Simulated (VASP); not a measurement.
# PtRhC4N4: single point with PBE

PtRhC4N4:

```xyz
10
Lattice="5.9356 0.0000 0.0000 0.0000 5.9356 0.0000 0.0000 0.0000 5.9356" Properties=species:S:1:pos:R:3 pbc="T T T"
Rh    2.9678    2.9678    2.9678
Pt    0.0000    0.0000    0.0000
C     1.1408    1.1408    1.1408
C     1.1408    4.7948    4.7948
C     4.7948    1.1408    4.7948
C     4.7948    4.7948    1.1408
N     1.8252    1.8252    1.8252
N     1.8252    4.1103    4.1103
N     4.1103    1.8252    4.1103
N     4.1103    4.1103    1.8252
```

* Program: VASP 6.6.1
* Task: single point
* Functional: PBE
* Potentials or basis: VASP PAW PBE potentials, release 64 (Rh_sv_GW, Pt_sv_GW, C, N)
* Cutoff: 700 eV
* k mesh: 4 × 4 × 4
* Occupations: gaussian, width 0.1 eV
* Spin: collinear spin, ferromagnetic start
* Starting moments: [1.0, 0.0, 0.0, 0.0, 0.0, 0.0, 0.0, 0.0, 0.0, 0.0] μB

```yaml
Pressure: -0.1 GPa
Largest_force: 0.740 eV/Å
Net_moment: 0.00 μB per cell
Valence_electrons_inside_the_program's_atomic_spheres: Rh 14.84; Pt 17.99; C 2.54; N 3.84
```

Forces on the atoms (eV/Å):
```
Rh   0.000  0.000  0.000
Pt   0.000  0.000  0.000
C   -0.307 -0.307 -0.307
C   -0.307  0.307  0.307
C    0.307 -0.307  0.307
C    0.307  0.307 -0.307
N    0.427  0.427  0.427
N    0.427 -0.427 -0.427
N   -0.427  0.427 -0.427
N   -0.427 -0.427  0.427
```

Levels at points of the mesh, in eV from the Fermi level:
Spin up:
```tsv
k point	band 33	band 34	band 35	band 36	band 37	band 38
(0.00, 0.00, 0.00)	-0.75	-0.75	-0.75	-0.04	-0.04	-0.04
(0.50, 0.00, 0.00)	-1.05	-1.05	-0.04	0.03	0.50	0.50
(0.50, 0.50, 0.00)	-0.93	-0.93	-0.04	0.01	0.39	0.39
(0.50, 0.50, 0.50)	-0.56	-0.56	-0.56	-0.07	-0.07	-0.07
```
Spin down:
```tsv
k point	band 31	band 32	band 33	band 34	band 35	band 36	band 37	band 38	band 39	band 40
(0.00, 0.00, 0.00)	-1.06	-1.06	-0.75	-0.75	-0.75	-0.04	-0.04	-0.04	4.79	4.79
(0.50, 0.00, 0.00)	-2.05	-1.48	-1.05	-1.05	-0.04	0.03	0.50	0.50	4.49	4.49
(0.50, 0.50, 0.00)	-1.93	-1.43	-0.93	-0.93	-0.04	0.01	0.39	0.39	4.66	4.66
(0.50, 0.50, 0.50)	-0.95	-0.95	-0.56	-0.56	-0.56	-0.07	-0.07	-0.07	4.70	4.70
```

Wall time 29 min on 1 thread of Intel(R) Xeon(R) Platinum 8259CL CPU @ 2.50GHz (Skylake/Cascade Lake), with other jobs on the host, peak memory 0.7 GiB.

Caveat: spin-orbit coupling is left out, which moves the levels of the heavy elements.
